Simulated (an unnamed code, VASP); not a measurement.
## One calculation of Sn3GeO4, two programs

```
CELL_PARAMETERS angstrom
-2.69120 2.69120 4.97945
2.69120 -2.69120 4.97945
2.69120 2.69120 -4.97945
ATOMIC_POSITIONS crystal
Sn 0.62854 0.62854 0.00000
Sn 0.36623 0.86623 0.50000
Sn 0.86623 0.36623 0.50000
Ge 0.14965 0.14965 0.00000
O 0.00212 0.00212 0.50956
O 0.49256 0.49256 0.49044
O 0.00212 0.49256 0.00000
O 0.49256 0.00212 0.00000
```

Alike in both runs: functional PBE; k mesh 8 × 8 × 8; occupations gaussian, width 0.02 eV; no spin polarisation.

The unnamed code relaxed the structure, and its values are those at the end. VASP's run is a single point on that final structure, the one shown.

|  | VASP | unnamed code |
| --- | --- | --- |
| version | VASP 6.6.1 | unnamed code |
| potentials or method | VASP PAW PBE potentials, release 64 (Sn_d, Ge_d, O) | scalar-relativistic, plane waves, PAW |
| plane-wave cutoff (eV) | 520 | 420 |
| valence electrons in the cell | 80 | 80 |

```tsv
	VASP	unnamed code	unnamed code less VASP
gap on the k mesh at the Fermi level (eV)	0.74	0.74	-0.006
least direct gap on the mesh (eV)	2.08	2.07	-0.004
pressure (GPa)	0.2	0.0	-0.20
rms of the force components (eV/Å)	0.031	0.001	-0.0297
```

Run times:

- unnamed code: 17 s of wall time on 4 threads of an Intel Xeon Platinum 8488C (Sapphire Rapids), started by `dft run input.yaml --threads 4 --pin off --max-ram 8192MiB --backend cpu --events-out ev --progress --plain --runs-dir out`.

Each run was timed once on a host shared with other jobs, which can slow it. The unnamed code's time covers its whole relaxation, of 2 steps. The unnamed code was a development build.
